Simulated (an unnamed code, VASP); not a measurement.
## NbAl2B3: VASP beside the unnamed code

```xyz
6
Lattice="4.8193 0.0000 0.0000 -2.4096 4.1736 0.0000 0.0000 0.0000 4.3891" Properties=species:S:1:pos:R:3 pbc="T T T"
Al    0.0000    2.7824    2.1946
Al    2.4096    1.3912    2.1946
Nb    0.0000    0.0000    2.1946
B     0.0000    2.7824    0.0000
B     2.4096    1.3912    0.0000
B     0.0000    0.0000    0.0000
```

Alike in both runs: functional PBE; k mesh 6 × 6 × 4; occupations gaussian, width 0.1 eV; no spin polarisation.

The unnamed code relaxed the structure, and its values are those at the end. VASP's run is a single point on that final structure, the one shown.

|  | VASP | unnamed code |
| --- | --- | --- |
| version | VASP 6.6.1 | unnamed code |
| potentials or method | VASP PAW PBE potentials, release 64 (Al, Nb_sv, B) | scalar-relativistic, plane waves, PAW |
| plane-wave cutoff (eV) | 520 | 420 |
| valence electrons in the cell | 28 | 28 |

The unnamed code gave:

```
gap on the k mesh at the Fermi level (eV) : none
pressure (GPa)                            : 0.0
```

Problem. What did VASP give for the same quantities?

Solution. gap on the k mesh at the Fermi level (eV): none; pressure (GPa): -0.1.

A gap of «none» marks a metal or a gap that the smearing closes. The functional is the same, so the differences come from potentials, cutoffs and numerics.

Run times:

- unnamed code: 16 s of wall time on 1 thread of an Intel Xeon 6975P-C (Granite Rapids), started by `dft run input.yaml --threads 1 --pin off --max-ram 2560MiB --backend cpu --events-out ev --progress --plain --runs-dir out`.

Each time is that of a single run on a host shared with other jobs, which can slow it. The unnamed code's time covers its whole relaxation, of 14 steps. The unnamed code was a development build. These times show the scale of the cost.
